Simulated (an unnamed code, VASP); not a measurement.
## One calculation of SbPd3, two programs

```
Sb Pd
1.0
    -0.02520    3.07391    3.34425
     3.15564   -0.00286    3.32191
     3.15096    3.04689    0.00182
Sb Pd
1 3
Direct
  0.49956 0.49786 0.50254
  0.74473 0.75317 0.74223
  0.24591 0.25513 0.24910
  0.99762 0.00511 0.99800
```

Alike in both runs: task single point; functional LDA; k mesh 4 × 4 × 4; occupations fermi-dirac, width 0.1 eV; no spin polarisation.

```csv
,VASP,unnamed code
version,VASP 6.6.1,unnamed code
potentials or method,"VASP PAW LDA potentials, release 64 (Sb, Pd), cutoff 520 eV","plane waves, PAW"
valence electrons in the cell,35,69
```

```csv
,VASP,unnamed code,unnamed code less VASP
pressure (GPa),-5.5,-5.8,-0.30
"traceless stress, the component that is largest in VASP (GPa)",0.63,0.62,-0.007
rms of the force components (eV/Å),0.087,0.087,-0.0006
```

LDA's correlation is that of Perdew and Zunger in VASP and of Perdew and Wang (1992) in the unnamed code. Atom by atom the forces differ by 0.001 eV/Å (rms over components). VASP's potentials hold 35 valence electrons a cell and the unnamed code's 69, so a difference there can come from the potentials and not from the codes. The unnamed code's warnings: stress scf threshold loose.

The k mesh is coarse, so the values compare programs but aren't converged. Neither program's run includes spin-orbit coupling.
